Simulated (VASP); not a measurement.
Write the native input for VASP 6.6.1 that does the following.

* Task: single point
* Functional: PBE
* Dispersion: D3(BJ)
* Potentials or basis: VASP PAW PBE potentials, release 64 (Zn, Se)
* Cutoff: 400 eV
* k mesh: 9 × 9 × 1
* Occupations: gaussian, width 0.05 eV
* Spin: no spin polarisation
* Dipole correction: yes
* Further INCAR settings: ALGO = Normal; EDIFF = 1e-06; NBANDS = 26; NELMDL = -8

The structure of ZnSe lies in POSCAR:

```
ZnSe
1.0
    4.0653987219      0.0000000000      0.0000000000
   -2.0326993610      3.5207385697      0.0000000000
    0.0000000000      0.0000000000     18.0124953652
Zn Se
2 2
Direct
    0.3333333333      0.6666666667      0.2640526804
    0.0000000000      1.0000000000      0.5641914215
    0.6666666667      0.3333333333      0.2498265737
    0.3333333333      0.6666666667      0.5499653147
```

These files were run (other wordings do the same):

INCAR

```
PREC = Accurate
ENCUT = 400
EDIFF = 1E-6
ISMEAR = 0
SIGMA = 0.05
LREAL = False
LASPH = True
NELM = 120
ALGO = Normal
ISIF = 2
LWAVE = False
LCHARG = False
LDIPOL = True
IDIPOL = 3
DIPOL = 0.5 0.5 0.407
GGA = PE
IVDW = 12
NBANDS = 26
GGA_COMPAT = False
NELMDL = -8
```

KPOINTS

```
Automatic mesh
0
Gamma
  9 9 1
```

Potentials or basis: VASP PAW PBE potentials, release 64 (Zn, Se).

Launch:

```sh
$ cat potpaw_PBE.64/Zn/POTCAR potpaw_PBE.64/Se/POTCAR > POTCAR
$ mpirun -np 1 vasp_std > vasp.out
```

Results of the run:

```
Largest force              : 0.046 eV/Å
Band gap on the k mesh     : 1.32 eV, direct
Dispersion energy per atom : -0.154 eV
```

Run time: 56 s on 1 thread of Intel(R) Xeon(R) 6975P-C (Granite Rapids) (shared host), peak memory 0.32 GiB.
